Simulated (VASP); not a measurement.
# Br (P6_3/mmc) in VASP: notebook, part 2 of 2

VASP 6.6.1. The steps go on from the part before.

### Step 5. Single point, r2SCAN

This run uses another cell than the first one, of 28.26 Å³/atom.

POSCAR reads:

```
Br
1.0
    3.9455447462      0.0000000000      0.0000000000
   -1.9727723731      3.4169419820      0.0000000000
    0.0000000000      0.0000000000      8.3853445172
Br
4
Direct
    0.0000000000      0.0000000000      0.0000000000
    0.0000000000      0.0000000000      0.5000000000
    0.3333333333      0.6666666667      0.7500000000
    0.6666666667      0.3333333333      0.2500000000
```

INCAR.step1 reads:

```
SYSTEM = Br
PREC = Accurate
ENCUT = 520
ISMEAR = 0
SIGMA = 0.1
LREAL = .False.
LASPH = .True.
NELM = 100
NBANDS = 22
GGA = PE
ALGO = Normal
EDIFF = 1E-4
LWAVE = .True.
LCHARG = .False.
```

INCAR.step2 reads:

```
SYSTEM = Br
PREC = Accurate
ENCUT = 520
EDIFF = 1E-7
ISMEAR = 0
SIGMA = 0.1
LREAL = .False.
LASPH = .True.
NELM = 100
ALGO = Normal
ISIF = 2
LWAVE = .False.
LCHARG = .False.
METAGGA = R2SCAN
LMIXTAU = .True.
NBANDS = 22
ISTART = 1
```

KPOINTS reads:

```
regular mesh
0
Gamma
  15 15 6
  0 0 0
```

Potentials or basis: VASP PAW PBE potentials, release 64 (Br).

Command:

```sh
cat potpaw_PBE.64/Br/POTCAR > POTCAR
cp INCAR.step1 INCAR
mpirun -np 1 vasp_std > vasp.out
cp INCAR.step2 INCAR
mpirun -np 1 vasp_std > vasp.out
```

OUTCAR:

```text
SYSTEM = Br
   PREC = Accurate
   ENCUT = 520
   EDIFF = 1E-7
   ISMEAR = 0
   LREAL = .False.
   LASPH = .True.
   NELM = 100
   ISIF = 2
   METAGGA = R2SCAN
   ISTART = 1

 ion  position               nearest neighbor table
   1  0.000  0.000  0.000-
   2  0.000  0.000  0.500-
   3  0.333  0.667  0.750-
   4  0.667  0.333  0.250-

  LATTYP: Found a hexagonal cell.
 ALAT       =     3.9455447462
 C/A-ratio  =     2.1252691470

  Lattice vectors:

 A1 = (   3.9455447462,   0.0000000000,   0.0000000000)
 A2 = (  -1.9727723731,   3.4169419820,   0.0000000000)
 A3 = (   0.0000000000,   0.0000000000,   8.3853445172)

Analysis of symmetry for initial positions (statically):
=====================================================================
 Subroutine PRICEL returns:
 Original cell was already a primitive cell.

 Routine SETGRP: Setting up the symmetry group for a
 hexagonal supercell.

 Subroutine GETGRP returns: Found 24 space group operations
 (whereof 12 operations were pure point group operations)
 out of a pool of 24 trial point group operations.

The static configuration has the point symmetry D_3d.
 The point group associated with its full space group is D_6h.

Analysis of symmetry for dynamics (positions and initial velocities):
=====================================================================
 Subroutine PRICEL returns:
 Original cell was already a primitive cell.

 Routine SETGRP: Setting up the symmetry group for a
 hexagonal supercell.

 Subroutine GETGRP returns: Found 24 space group operations
 (whereof 12 operations were pure point group operations)
 out of a pool of 24 trial point group operations.
[... 119 lines left out ...]
   EMIN   =  10.00;   EMAX   =-10.00  energy-range for DOS
   EFERMI =   0.00;   METHOD = LEGACY
   ISMEAR =     0;   SIGMA  =   0.10  broadening in eV -4-tet -1-fermi 0-gaus
   EFERMI_NEDOS =   21; number of points for ismear=-14 and -15
   IALGO  =     38    algorithm
   IMIX   =      4    mixing-type and parameters
     AMIX     =   0.40;   BMIX     =  1.00
     AMIX_MAG =   1.60;   BMIX_MAG =  1.00
  volume/ion in A,a.u.               =      28.26       190.72
  Fermi-wavevector in a.u.,A,eV,Ry     =   1.028109  1.942844 14.381459  1.057007
  Thomas-Fermi vector in A             =   2.162088
   LORBIT       =      0    0 simple, 1 ext, 2 COOP (PROOUT), +10 PAW based schemes
   METAGGA = R2SCAN    functional components
   LHFCALC =     F    Hartree Fock is set to
   AEXX    =    0.0000 exact exchange contribution
   IVDW    =     0    specifies the selected vdW correction
   LEPSILON=     F    determine dielectric tensor
   LRPA    =     F    only Hartree local field effects (RPA)
 non-spin polarized calculation
 Gauss-broadening in eV      SIGMA  =   0.10
  energy-cutoff  :      520.00
  volume of cell :      113.05
 maximum number of plane-waves:      3104
 NGX is ok and might be reduce to    30

 number of electron      28.0000011 magnetization

 Free energy of the ion-electron system (eV)
  ---------------------------------------------------
  ext. energy  EPLUGINS =         0.00000000
  ---------------------------------------------------
  free energy    TOTEN  =       -50.87547964 eV

  energy without entropy =      -50.85158143  energy(sigma->0) =      -50.86353054

 E-fermi :   1.0599     XC(G=0):  -9.3308

 val. band max:        1.0550701888   @ k =   0.1333   0.0667   0.0000
 cond. band min:       1.0687082489   @ k =   0.2667   0.0667   0.0000
 fundamental gap:      0.0136380601
 Fermi energy:         1.0598518838

 k-point     1 :       0.0000    0.0000    0.0000
  band No.  band energies     occupation
      1     -15.2082      2.00000
      2     -14.0845      2.00000
      3     -14.0144      2.00000
      4     -12.5287      2.00000
      5      -3.0989      2.00000
      6      -1.2790      2.00000
[... 589 lines left out ...]
     21      11.7138      0.00000
     22      12.5331      0.00000

 [... further k-points ...]

------------------------ aborting loop because EDIFF is reached ----------------------------------------

  FORCE on cell =-STRESS in cart. coord.  units (eV):
  Direction    XX          YY          ZZ          XY          YZ          ZX
  --------------------------------------------------------------------------------------
  -------------------------------------------------------------------------------------
  Total       -0.0145597     -0.0145597     -0.0265427      0.0000000      0.0000000      0.0000000
  in kB       -0.2063461     -0.2063461     -0.3761747      0.0000000      0.0000000      0.0000000
  external PRESSURE =      -0.2629556 kB  Pullay stress =       0.0000000 kB

 VOLUME and BASIS-vectors are now :
 -----------------------------------------------------------------------------
  energy-cutoff  :      520.00
  volume of cell :      113.05
      direct lattice vectors                 reciprocal lattice vectors
     3.945544746  0.000000000  0.000000000     0.253450427  0.146329672  0.000000000
    -1.972772373  3.416941982  0.000000000     0.000000000  0.292659344  0.000000000
     0.000000000  0.000000000  8.385344517     0.000000000  0.000000000  0.119255684

 POSITION                                       TOTAL-FORCE (eV/Angst)
 -----------------------------------------------------------------------------------
      0.00000      0.00000      0.00000         0.000000      0.000000     -0.000000
      0.00000      0.00000      4.19267         0.000000      0.000000     -0.000000
     -0.00000      2.27796      6.28901        -0.000000     -0.000000      0.000000
      1.97277      1.13898      2.09634        -0.000000      0.000000     -0.000000
 -----------------------------------------------------------------------------------
    total drift:                                0.000000     -0.000000      0.000000

  FREE ENERGIE OF THE ION-ELECTRON SYSTEM (eV)
  ---------------------------------------------------
  free  energy   TOTEN  =       -50.8754796437 eV

  energy  without entropy=      -50.8515814324  energy(sigma->0) =      -50.86353054
```

It took 9.9 min on 1 thread of Intel Xeon 6975P-C (Granite Rapids), shared host; peak memory 0.36 GiB.

What came out:

| Quantity | Value |
| --- | --- |
| Free energy | -50.8755 eV |
| Pressure | 0.0 GPa |
| Band gap on the k mesh | zero (bands 14 and 15 overlap by 0.81 eV) |

Levels at points of the mesh, in eV from the Fermi level:
```csv
k point,band 11,band 12,band 13,band 14,band 15,band 16,band 17,band 18
"(0.00, 0.00, 0.00)",-1.48,-1.33,-1.33,-0.24,-0.24,0.75,6.85,7.48
"(0.00, 0.00, 0.50)",-0.62,-0.62,-0.62,-0.62,-0.28,-0.28,7.80,7.80
```

Caveat: the PAW data sets were made with another functional, which shifts forces and pressure a little.

### Step 6. The runs side by side

```tsv
task	cell	k mesh	cutoff (eV)	gap on the mesh (eV)	pressure (GPa)
single point	a = 3.904, b = 3.904, c = 8.472 Å, angles 90.0, 90.0, 120.0°, 4 atoms	6 × 6 × 2	520	none	0.0
single point	a = 3.648, b = 3.648, c = 11.765 Å, angles 90.0, 90.0, 120.0°, 4 atoms	6 × 6 × 2	520	none	-4.2
relaxation of cell and atoms	relaxed from a = 3.648, b = 3.648, c = 11.765 Å, angles 90.0, 90.0, 120.0°, 4 atoms	6 × 6 × 2	600	none	-0.1
single point	a = 3.946, b = 3.946, c = 8.385 Å, angles 90.0, 90.0, 120.0°, 4 atoms	15 × 15 × 6	520	none	0.0
```

Alike in all rows: level r2SCAN; potentials or basis VASP PAW PBE potentials, release 64 (Br); no spin polarisation; smearing gaussian 0.1 eV.

Caveats: some runs use coarse meshes; the PAW data sets were made with another functional, which shifts forces and pressure a little; the cell stands under tension (at least some runs); the volume moved by over 15 % at a fixed basis, so the end points are rough (at least some runs).

Absolute energies hang on the potentials; compare differences alone.

The gap in the log of VASP goes by the Fermi energy; the results here count the filled bands.